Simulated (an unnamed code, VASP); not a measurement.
# AlGaN in VASP and in the unnamed code

```xyz
6
Lattice="4.4883 0.0000 0.0000 -2.2442 3.8870 0.0000 0.0000 0.0000 6.1221" Properties=species:S:1:pos:R:3 pbc="T T T"
Al    0.0000    2.5913    4.5916
Al    2.2442    1.2957    1.5305
Ga    0.0000    0.0000    1.5305
Ga    0.0000    0.0000    4.5916
N     0.0000    2.5913    1.5305
N     2.2442    1.2957    4.5916
```

Alike in both runs: task relaxation of cell and atoms; functional PBE; k mesh 6 × 6 × 4; occupations gaussian, width 0.1 eV; no spin polarisation.

|  | VASP | unnamed code |
| --- | --- | --- |
| version | VASP 6.6.1 | unnamed code |
| potentials or method | VASP PAW PBE potentials, release 64 (Al, Ga_d, N), cutoff 600 eV | scalar-relativistic, plane waves, PAW |
| valence electrons in the cell | 42 | 42 |

VASP gave:

| Property | Result |
| --- | --- |
| gap on the k mesh at the Fermi level, each at its own relaxed structure (eV) | none |
| relaxed volume (Å³/atom) | 13.07 |
| relaxed cell length with the largest relative difference (Å) | 4.483 |

Estimate the unnamed code's values.

gap on the k mesh at the Fermi level, each at its own relaxed structure (eV): none; relaxed volume (Å³/atom): 13.12; relaxed cell length with the largest relative difference (Å): 4.490.

A gap of «none» marks a metal or a gap that the smearing closes.

Noted on VASP's run: the volume moved by over 15 %.

Time and hardware:

- unnamed code: 95 s of wall time on 1 thread of an Intel Xeon at 2.5 GHz (Skylake/Cascade Lake), started by `dft run input.yaml --threads 1 --pin off --max-ram 2560MiB --backend cpu --events-out ev --progress --plain --runs-dir out`.

Each time is that of a single run on a shared host, so it is rough. The unnamed code's time covers its whole relaxation, of 9 steps. The unnamed code was a development build.
